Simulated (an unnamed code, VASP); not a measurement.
# Two plane-wave programs on ZrO2

```
Zr O
1.0
     3.59610    0.00000    0.00000
     0.00000    3.59610    0.00000
     0.00000    0.00000    5.17700
Zr O
2 4
Direct
  0.50000 0.50000 0.50000
  0.00000 0.00000 0.00000
  0.50000 0.00000 0.79700
  0.50000 0.00000 0.29700
  0.00000 0.50000 0.70300
  0.00000 0.50000 0.20300
```

Alike in both runs: functional PBEsol; k mesh 5 × 5 × 4; occupations fermi-dirac, width 0.05 eV; non-collinear spin, spin-orbit coupling.

|  | VASP | unnamed code |
| --- | --- | --- |
| version | VASP 6.6.1 | unnamed code |
| potentials or method | VASP PAW PBE potentials, release 64 (Zr_sv, O) | unnamed-code PAW |
| plane-wave cutoff (eV) | 600 | 420 |
| valence electrons in the cell | 48 | 48 |
| task | single point | band structure |

|  | VASP | unnamed code | unnamed code less VASP |
| --- | --- | --- | --- |
| pressure (GPa) | -1.7 | -2.0 | -0.31 |
| traceless stress, the component that is largest in VASP (GPa) | 0.56 | 0.64 | +0.076 |
| rms of the force components (eV/Å) | 0.016 | 0.027 | +0.0105 |

VASP's potentials were made for PBE, not for PBEsol. Atom by atom the forces differ by 0.011 eV/Å (rms over components).

Cost of the runs:

- unnamed code: 34 s of wall time on 2 threads of an Intel Xeon 6975P-C (Granite Rapids), started by `dft run input.yaml --threads 2 --pin off --max-ram 5632MiB --backend cpu --events-out ev --progress --plain --runs-dir out`.

Each time is that of a single run on a host shared with other jobs, which can slow it. A run may also have computed things that aren't shown. The unnamed code was a development build.
